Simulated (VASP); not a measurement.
Crystal: P2C3.

```xyz
5
Lattice="2.9175 1.6844 2.3417 -2.9175 1.6844 2.3417 0.0000 -3.3688 2.3417" Properties=species:S:1:pos:R:3 pbc="T T T"
P     0.0000    0.0000    1.7562
P     0.0000    0.0000    5.2687
C     0.7294   -1.2633    3.5125
C     0.7294    1.2633    3.5125
C    -1.4587    0.0000    3.5125
```

The cell was generated, and may not be a known phase.

* Program: VASP 6.6.1
* Task: relaxation of cell and atoms
* Functional: PBE
* Potentials or basis: VASP PAW PBE potentials, release 64 (P, C)
* Cutoff: 600 eV
* k mesh: 4 × 4 × 4
* Occupations: gaussian, width 0.2 eV
* Spin: no spin polarisation

At the start: pressure -24.6 GPa; volume 13.81 Å³/atom.

Task: Where does the relaxation end?

Result: Over 17 steps the energy falls by 878.4 meV/atom and the volume is 9.70 Å³/atom (-29.7 %); space group R32 (No. 155, to 0.1 Å) before and after.

Step by step:
```csv
step,energy change (eV),largest force (eV/Å),pressure (GPa),volume (Å³)
1,0.0000,1.9433,-24.57,69.04
2,-2.5721,1.7587,-5.09,49.97
3,-2.6315,2.2053,2.39,47.61
4,-3.6320,2.2608,12.52,43.98
5,-3.7627,1.7370,22.60,42.29
6,-4.2384,0.1625,4.46,45.35
7,-4.2388,0.1781,4.06,45.44
8,-4.3070,0.2616,-0.28,46.18
9,-4.3088,0.2798,-0.96,46.31
10,-4.3177,0.2326,0.11,46.11
11,-4.3267,0.1343,3.78,45.52
12,-4.3307,0.1221,3.60,45.60
13,-4.3408,0.0854,3.10,45.85
14,-4.3547,0.1078,2.31,46.35
15,-4.3702,0.1190,2.02,47.35
16,-4.3899,0.0765,0.90,48.13
17,-4.3921,0.0543,0.46,48.51
```

Final structure:
```
P C
1.0
     2.50579    1.44672    2.23027
    -2.50579    1.44672    2.23027
     0.00000   -2.89344    2.23027
P C
2 3
Direct
  0.25607 0.25607 0.25607
  0.74393 0.74393 0.74393
  0.50000 0.16909 0.83091
  0.83091 0.50000 0.16909
  0.16909 0.83091 0.50000
```

Caveat: the k points lie up to 0.43 Å⁻¹ apart in the final cell, too coarse for converged energies and pressures of a metal; the volume moved by over 15 % at a fixed basis, so the end points are rough; this functional lacks dispersion, which holds the molecules together, so the pressure and a relaxed volume are unreliable; the relaxation stopped at a loose force limit of 0.08 eV/Å, so its end isn't a converged minimum.

Cost: the PBE cell relaxation behind this (5 atoms in its input) took 4.1 min (wall time) on one MPI rank of Intel Xeon (Emerald Rapids). Launch command: `mpirun -np 1 vasp_std > vasp.out`. The host was shared with other jobs.
